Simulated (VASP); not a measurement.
Wanted: the native input for a VASP 6.6.1 run.

```
Task                   : single point
Functional             : PBE
Potentials or basis    : VASP PAW PBE potentials, release 64 (Sb, Bi_d, In_d)
Cutoff                 : 520 eV
k mesh                 : 4 × 4 × 4
Occupations            : fermi-dirac, width 0.02 eV
Spin                   : no spin polarisation
Dipole correction      : no
Further INCAR settings : ALGO = Normal; EDIFF = 1e-06; NBANDS = 51
```

The structure of In4BiSb3 lies in POSCAR:

```
In4BiSb3
1.0
    4.7346720856      0.0000000000      0.0000000000
    0.0000000000      4.7339959405      6.6791000925
    0.0000000000     -4.7339959405      6.6791000925
Sb Bi In
3 1 4
Direct
    0.0000000000     -0.0001885286     -0.0001885286
    0.5000000000     -0.0005235520      0.5005362494
    0.5000000000      0.5005362494     -0.0005235520
    0.0000000000      0.5003612896      0.5003612896
    0.5000000000      0.8752379563      0.8752379563
    0.0000000000      0.8804833923      0.3728202550
    0.0000000000      0.3728202550      0.8804833923
    0.5000000000      0.3712729380      0.3712729380
```

These files were run (other wordings do the same):

INCAR

```
ALGO     = Normal         # electronic algorithm
EDIFF    = 1E-6           # SCF threshold, eV
ENCUT    = 520            # plane-wave cutoff, eV
GGA      = PE             # functional
ISIF     = 2              # what is computed and relaxed
ISMEAR   = -1             # smearing method
LASPH    = T              # aspherical terms in the spheres
LCHARG   = T              # write CHGCAR
LELF     = T              # ELF
LREAL    = F              # projectors in reciprocal space
LVHAR    = T            
LWAVE    = F              # write WAVECAR
NBANDS   = 51             # bands
NELM     = 80             # most SCF steps
PREC     = Accurate       # precision mode
SIGMA    = 0.02           # smearing width, eV
```

KPOINTS

```
k-points
0
Gamma
  4 4 4
```

Potentials or basis: VASP PAW PBE potentials, release 64 (Sb, Bi_d, In_d).

Run with:

```console
$ cat potpaw_PBE.64/Sb/POTCAR potpaw_PBE.64/Bi_d/POTCAR potpaw_PBE.64/In_d/POTCAR > POTCAR
$ mpirun -np 1 vasp_std > vasp.out
```

It gave:

```yaml
Pressure: 0.0 GPa
Largest_force: 0.005 eV/Å
Band_gap_on_the_k_mesh: 0.02 eV
```

Caveat: spin-orbit coupling is left out, which moves the levels of the heavy elements.

Run time: 5.6 min on 1 thread of Intel(R) Xeon(R) Platinum 8259CL CPU @ 2.50GHz (Skylake/Cascade Lake), on a shared host, peak memory 0.56 GiB.
